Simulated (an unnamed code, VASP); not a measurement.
## NaH: VASP beside the unnamed code

Contents of POSCAR:

```
NaH
1.0
    0.0000000000      2.3975122917      2.3975122917
    2.3975122917      0.0000000000      2.3975122917
    2.3975122917      2.3975122917      0.0000000000
Na H
1 1
Direct
    0.0000000000      0.0000000000      0.0000000000
    0.5000000000      0.5000000000      0.5000000000
```

File INCAR.step1:

```
  ALGO = Normal
  EDIFF = 1E-5
  ENCUT = 520
  GGA = PE
  ISIF = 2
  ISMEAR = 0
  LASPH = T
  LREAL = F
  LWAVE = T
  NBANDS = 11
  NELM = 60
  PREC = Accurate
  SIGMA = 0.01
```

File INCAR.step2:

```
  AEXX = 0.05
  ALGO = Normal
  EDIFF = 1E-7
  ENCUT = 520
  GGA = PE
  ISIF = 2
  ISMEAR = 0
  ISTART = 1
  LASPH = T
  LCHARG = T
  LELF = T
  LHFCALC = T
  LREAL = F
  LVHAR = T
  LWAVE = F
  NBANDS = 11
  NELM = 60
  PREC = Accurate
  PRECFOCK = Normal
  SIGMA = 0.01
```

Contents of KPOINTS:

```
k-points
0
Gamma
  4 4 4
```

Input for the unnamed code:

```yaml
crystal:
  lattice:
    - [0.0, 2.3975122917, 2.3975122917]
    - [2.3975122917, 0.0, 2.3975122917]
    - [2.3975122917, 2.3975122917, 0.0]
  atoms:
    - { symbol: Na, position: [0.0, 0.0, 0.0] }
    - { symbol: H, position: [0.5, 0.5, 0.5] }
kpoints:
  mp_grid: { grid: [4, 4, 4] }
hamiltonian:
  xc: { exchange: pbe, correlation: pbe, exx: { coeff: 0.05 } }
scf:
  occupations: { method: fixed }
  n_extra_bands: 4
output:
  forces: true
  stress: true
  eigenvalues: true
```

Alike in both runs: task single point; functional PBE-based global hybrid with a share of 0.05 of exact exchange; k mesh 4 × 4 × 4; no spin polarisation.

|  | VASP | unnamed code |
| --- | --- | --- |
| version | VASP 6.6.1 | unnamed code |
| potentials or method | VASP PAW PBE potentials, release 64 (Na_pv, H) | plane waves |
| plane-wave cutoff (eV) | 520 | 420 |
| occupations | gaussian, width 0.01 eV | fixed |
| valence electrons in the cell | 8 | 10 |

VASP gave:

| Item | Value |
| --- | --- |
| gap on the k mesh at the Fermi level (eV) | 4.16 |
| pressure (GPa) | 0.4 |

**Question.** Which values does the unnamed code return?

**Answer.** gap on the k mesh at the Fermi level (eV): 4.15; pressure (GPa): 0.5.

VASP's potentials were made for PBE, not for PBE-based global hybrid. VASP's potentials hold 8 valence electrons a cell and the unnamed code's 10, so a difference there can come from the potentials and not from the codes. The unnamed code's warnings: stress exchange threshold loose, stress scf threshold loose.

The k mesh is coarse, so the values compare programs but aren't converged.

Run times:

- unnamed code: 0.91 s of wall time on 4 threads of an Intel Xeon 6975P-C (Granite Rapids), started by `dft run input.yaml --threads 4 --pin off --max-ram 3686MiB --backend cpu --events-out ev --progress --plain --runs-dir out`.

Each time is that of a single run on a host shared with other jobs, which can slow it. A time includes anything else that the run computed. The unnamed code was a development build. These times show the scale of the cost.
